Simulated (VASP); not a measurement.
# ScZn (Pm-3m) in VASP: relaxation of cell and atoms with LDA

Aim: the relaxation of cell and atoms of ScZn with LDA.

All numbers are computed with VASP 6.6.1; they aren't measurements. Logs are shortened: lines on timing, memory, paths and dates and some standing lists are left out, and cuts for length are marked.

## 1. The cell of the first run

It takes space group Pm-3m (No. 221, cubic). The conventional cell has a = 3.257 Å, b = 3.257 Å, c = 3.257 Å, α = 90.00°, β = 90.00°, γ = 90.00°. Within 3.7 Å of Sc (site symmetry m-3m) lie 8 Zn at 2.82 Å and 6 Sc at 3.26 Å. Zn (site symmetry m-3m) has 8 Sc at 2.82 Å and 6 Zn at 3.26 Å within 3.7 Å.

## 2. Relaxation of cell and atoms, LDA, target pressure 3 GPa, at which the enthalpy is minimised

INCAR reads:

```
SYSTEM = ScZn
PREC = Accurate
ENCUT = 600
EDIFF = 1E-6
ISMEAR = -1
SIGMA = 0.15
LREAL = .False.
LASPH = .True.
NELM = 80
ALGO = Normal
ISIF = 3
LWAVE = .False.
LCHARG = .False.
GGA = CA
IBRION = 2
NSW = 80
EDIFFG = -0.001
PSTRESS = 30.0
```

KPOINTS reads:

```
Automatic mesh
0
Gamma
  14 14 14
  0 0 0
```

POSCAR reads:

```
ScZn
1.0
    3.2570241457      0.0000000000      0.0000000000
    0.0000000000      3.2570241457      0.0000000000
    0.0000000000      0.0000000000      3.2570241457
Sc Zn
1 1
Direct
    0.0000000000      0.0000000000      0.0000000000
    0.5000000000      0.5000000000      0.5000000000
```

Potentials or basis: VASP PAW LDA potentials, release 64 (Sc_sv, Zn).

Launch:

```console
$ cat potpaw_LDA.64/Sc_sv/POTCAR potpaw_LDA.64/Zn/POTCAR > POTCAR
$ mpirun -np 1 vasp_std > vasp.out
```

OUTCAR:

```text
SYSTEM = ScZn
   PREC = Accurate
   ENCUT = 600
   EDIFF = 1E-6
   ISMEAR = -1
   LREAL = .False.
   LASPH = .True.
   NELM = 80
   ISIF = 3
   GGA = CA
   IBRION = 2
   NSW = 80
   EDIFFG = -0.001
   PSTRESS = 30.0

 ion  position               nearest neighbor table
   1  0.000  0.000  0.000-   2 2.82   2 2.82   2 2.82   2 2.82   2 2.82   2 2.82   2 2.82   2 2.82

   2  0.500  0.500  0.500-   1 2.82   1 2.82   1 2.82   1 2.82   1 2.82   1 2.82   1 2.82   1 2.82

  LATTYP: Found a simple cubic cell.
 ALAT       =     3.2570241457

  Lattice vectors:

 A1 = (   3.2570241457,   0.0000000000,   0.0000000000)
 A2 = (   0.0000000000,   3.2570241457,   0.0000000000)
 A3 = (   0.0000000000,   0.0000000000,   3.2570241457)

Analysis of symmetry for initial positions (statically):
=====================================================================
 Subroutine PRICEL returns:
 Original cell was already a primitive cell.

 Routine SETGRP: Setting up the symmetry group for a
 simple cubic supercell.

 Subroutine GETGRP returns: Found 48 space group operations
 (whereof 48 operations were pure point group operations)
 out of a pool of 48 trial point group operations.

The static configuration has the point symmetry O_h .

Analysis of symmetry for dynamics (positions and initial velocities):
=====================================================================
 Subroutine PRICEL returns:
 Original cell was already a primitive cell.

 Routine SETGRP: Setting up the symmetry group for a
 simple cubic supercell.

 Subroutine GETGRP returns: Found 48 space group operations
 (whereof 48 operations were pure point group operations)
 out of a pool of 48 trial point group operations.

The dynamic configuration has the point symmetry O_h .

 Subroutine INISYM returns: Found 48 space group operations
 (whereof 48 operations are pure point group operations),
 and found     1 'primitive' translations

----------------------------------------------------------------------------------------

                                     Primitive cell

  volume of cell :      34.5512

  direct lattice vectors                    reciprocal lattice vectors
     3.257024146  0.000000000  0.000000000     0.307028734  0.000000000  0.000000000
     0.000000000  3.257024146  0.000000000     0.000000000  0.307028734  0.000000000
     0.000000000  0.000000000  3.257024146     0.000000000  0.000000000  0.307028734

  length of vectors
     3.257024146  3.257024146  3.257024146     0.307028734  0.307028734  0.307028734

[... 112 lines left out ...]
 non-spin polarized calculation
  energy-cutoff  :      600.00
  volume of cell :       34.55
 maximum number of plane-waves:      1189
 NGX is ok and might be reduce to    28

--------------------------------------- Ionic step        1  -------------------------------------------

 number of electron      23.0000016 magnetization

 Free energy of the ion-electron system (eV)
  ---------------------------------------------------
  ext. energy  EPLUGINS =         0.00000000
  ---------------------------------------------------
  free energy    TOTEN  =        -9.46833776 eV

  energy without entropy =       -9.34120919  energy(sigma->0) =       -9.40477348

------------------------ aborting loop because EDIFF is reached ----------------------------------------

  FORCE on cell =-STRESS in cart. coord.  units (eV):
  Direction    XX          YY          ZZ          XY          YZ          ZX
  --------------------------------------------------------------------------------------
  -------------------------------------------------------------------------------------
  Total        0.0706680      0.0706680      0.0706680      0.0000000     -0.0000000      0.0000000
  in kB        3.2769527      3.2769527      3.2769527      0.0000000     -0.0000000      0.0000000
  external PRESSURE =     -26.7230473 kB  Pullay stress =      30.0000000 kB
[... 97 lines left out ...]
  energy  without entropy=       -9.3325326319  energy(sigma->0) =       -9.39578088

  enthalpy is  TOTEN    =        -8.8289901175 eV   P V=        0.6300390204

[... ionic steps 4 to 7 ...]

--------------------------------------- Ionic step        8  -------------------------------------------

 number of electron      22.9999998 magnetization

------------------------ aborting loop because EDIFF is reached ----------------------------------------
[... 71 lines left out ...]
--------------------------------------- Ionic step       10  -------------------------------------------

 number of electron      22.9999998 magnetization

 Free energy of the ion-electron system (eV)
  ---------------------------------------------------
  ext. energy  EPLUGINS =         0.00000000
  ---------------------------------------------------
  free energy    TOTEN  =        -9.45890362 eV

  energy without entropy =       -9.33239127  energy(sigma->0) =       -9.39564744

 E-fermi :   4.1293     XC(G=0): -11.6362

 val. band max:        4.1095354559   @ k =   0.1429   0.0714   0.0714
 cond. band min:       4.1304983946   @ k =   0.1429   0.1429   0.0000
 fundamental gap:      0.0209629387
 Fermi energy:         4.1292774437

 k-point     1 :       0.0000    0.0000    0.0000
  band No.  band energies     occupation
      1     -44.5646      2.00000
      2     -23.4435      2.00000
      3     -23.4435      2.00000
      4     -23.4435      2.00000
      5      -3.9064      2.00000
      6      -3.3632      2.00000
      7      -3.3632      2.00000
      8      -2.9893      2.00000
      9      -2.9893      2.00000
     10      -2.9893      2.00000
     11       4.2097      0.73811
     12       4.2097      0.73811
     13       7.4461      0.00000
     14       7.4461      0.00000
[... 401 lines left out ...]
      2     -23.6542      2.00000
      3     -23.5270      2.00000
      4     -23.4149      2.00000
      5      -3.2517      2.00000
      6      -3.1858      2.00000
      7      -3.0780      2.00000
      8      -3.0431      2.00000
      9      -3.0180      2.00000
     10      -1.2534      2.00000
     11       2.5133      1.99996
     12       4.3961      0.28889
     13       5.2620      0.00105
     14       5.9966      0.00001
     15       7.0175      0.00000

 [... further k-points ...]

------------------------ aborting loop because EDIFF is reached ----------------------------------------

  FORCE on cell =-STRESS in cart. coord.  units (eV):
  Direction    XX          YY          ZZ          XY          YZ          ZX
  --------------------------------------------------------------------------------------
  -------------------------------------------------------------------------------------
  Total        0.6295592      0.6295592      0.6295592      0.0000000      0.0000000     -0.0000000
  in kB       29.9831466     29.9831466     29.9831466      0.0000000      0.0000000     -0.0000000
  external PRESSURE =      -0.0168534 kB  Pullay stress =      30.0000000 kB
[... 21 lines left out ...]
  energy  without entropy=       -9.3323912656  energy(sigma->0) =       -9.39564744

  enthalpy is  TOTEN    =        -8.8289905918 eV   P V=        0.6299130324

 reached required accuracy - stopping structural energy minimisation
```

OSZICAR:

```text
N       E                     dE             d eps       ncg     rms          rms(c)
DAV:   1     0.173289253297E+03    0.17329E+03   -0.11884E+04  3632   0.213E+03
DAV:   2    -0.298821824665E+01   -0.17628E+03   -0.17514E+03  3758   0.509E+02
DAV:   3    -0.105083813664E+02   -0.75202E+01   -0.74408E+01  5858   0.119E+02
[... 69 lines left out ...]
DAV:   2    -0.945893178176E+01    0.30949E-05   -0.14523E-05  3754   0.734E-02    0.459E-03
DAV:   3    -0.945893141996E+01    0.36180E-06   -0.87820E-07  1968   0.193E-02
   9 F= -.88289906E+01 E0= -.87657340E+01  d E =-.125348E-05
       N       E                     dE             d eps       ncg     rms          rms(c)
DAV:   1    -0.945890416490E+01    0.27617E-04   -0.12088E-05  4902   0.585E-02    0.531E-03
DAV:   2    -0.945890362424E+01    0.54065E-06   -0.20407E-06  2060   0.276E-02
  10 F= -.88289906E+01 E0= -.87657344E+01  d E =-.126410E-05
```

CONTCAR:

```text
ScZn
   1.00000000000000
     3.2281718080077551   -0.0000000000000000   -0.0000000000000000
    -0.0000000000000000    3.2281718080077551   -0.0000000000000000
     0.0000000000000000    0.0000000000000000    3.2281718080077551
  Sc              Zn
     1     1
Direct
     0.0000000000000000    0.0000000000000000    0.0000000000000000
     0.5000000000000000    0.5000000000000000    0.5000000000000000

  0.00000000E+00  0.00000000E+00  0.00000000E+00
  0.00000000E+00  0.00000000E+00  0.00000000E+00
```

Wall time 4.8 min (1 thread of Intel Xeon Platinum 8259CL at 2.50GHz (Skylake/Cascade Lake), shared host); peak memory 0.21 GiB.

What came out:

```
Free energy                                                : -9.4589 eV
Relaxed volume                                             : 16.82 Å³/atom
Relaxed cell                                               : a = 3.228 Å, b = 3.228 Å, c = 3.228 Å, α = 90.00°, β = 90.00°, γ = 90.00°
Space group after relaxing (to 0.1 Å)                      : Pm-3m (No. 221)
Energy change on relaxing (the run minimises the enthalpy) : +4.7 meV/atom
Ionic steps                                                : 10
Pressure after relaxing                                    : 3.0 GPa
Band gap on the k mesh                                     : zero (an odd number of electrons rules out a gap without spin polarisation)
```

The path:
```csv
step,energy change (eV),largest force (eV/Å),pressure (GPa),volume (Å³)
1,0.0000,0.0000,0.33,34.55
2,0.0215,0.0000,4.52,33.13
3,0.0093,0.0000,2.77,33.65
4,0.0107,0.0000,3.16,33.58
5,0.0101,0.0000,3.11,33.61
6,0.0097,0.0000,3.04,33.63
7,0.0093,0.0000,2.97,33.65
8,0.0095,0.0000,3.02,33.64
9,0.0094,0.0000,2.98,33.64
10,0.0094,0.0000,3.00,33.64
```

Final structure:
```
Sc Zn
1.0
     3.22817    0.00000    0.00000
     0.00000    3.22817    0.00000
     0.00000    0.00000    3.22817
Sc Zn
1 1
Direct
  0.00000 0.00000 0.00000
  0.50000 0.50000 0.50000
```

Caveat: the cell is relaxed towards a set pressure, so the run minimises the enthalpy, not the energy. Zero-point motion and thermal expansion aren't in these numbers.

The gap in the log of VASP goes by the Fermi energy; the results here count the filled bands.